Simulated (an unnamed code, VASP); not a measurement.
# One calculation of Al3RuN, two programs

```
Al Ru N
1.0
     3.64536    0.00000    0.00000
     0.00000    3.64536    0.00000
     0.00000    0.00000    5.28623
Al Ru N
3 1 1
Direct
  0.00000 0.00000 0.03381
  0.50000 0.00000 0.55816
  0.00000 0.50000 0.55816
  0.50000 0.50000 0.87870
  0.00000 0.00000 0.39738
```

Alike in both runs: task relaxation of cell and atoms; functional PBE; k mesh 8 × 8 × 6; occupations gaussian, width 0.1 eV; no spin polarisation.

|  | VASP | unnamed code |
| --- | --- | --- |
| version | VASP 6.6.1 | unnamed code |
| potentials or method | VASP PAW PBE potentials, release 64 (Al, Ru_pv, N) | scalar-relativistic, plane waves, PAW |
| plane-wave cutoff (eV) | 600 | 420 |
| valence electrons in the cell | 28 | 30 |

```csv
,VASP,unnamed code,unnamed code less VASP
"gap on the k mesh at the Fermi level, each at its own relaxed structure (eV)",none,none,-
relaxed volume (Å³/atom),14.09,14.11,+0.013
relaxed length of the cell vector where the two differ most in proportion (Å),3.620,3.622,+0.0019
```

A gap of «none» marks a metal or a gap that the smearing closes. VASP's potentials hold 28 valence electrons a cell and the unnamed code's 30, so a difference there can come from the potentials and not from the codes.

Time and hardware:

|  | VASP | unnamed code |
| --- | --- | --- |
| wall time | not given | 65 s |
| run on | 1 core | 1 thread |
| processor | Intel Xeon Platinum 8488C (Sapphire Rapids) | AMD EPYC 7R43 (Zen 3) |
| launch command | `mpirun -np 1 vasp_std > vasp.out` | `dft run input.yaml --threads 1 --pin off --max-ram 2560MiB --backend cpu --events-out ev --progress --plain --runs-dir out` |

Each run was timed once on a shared host, so it is rough. The unnamed code's time covers its whole relaxation, of 8 steps. The unnamed code was a development build. These times show the scale of the cost.
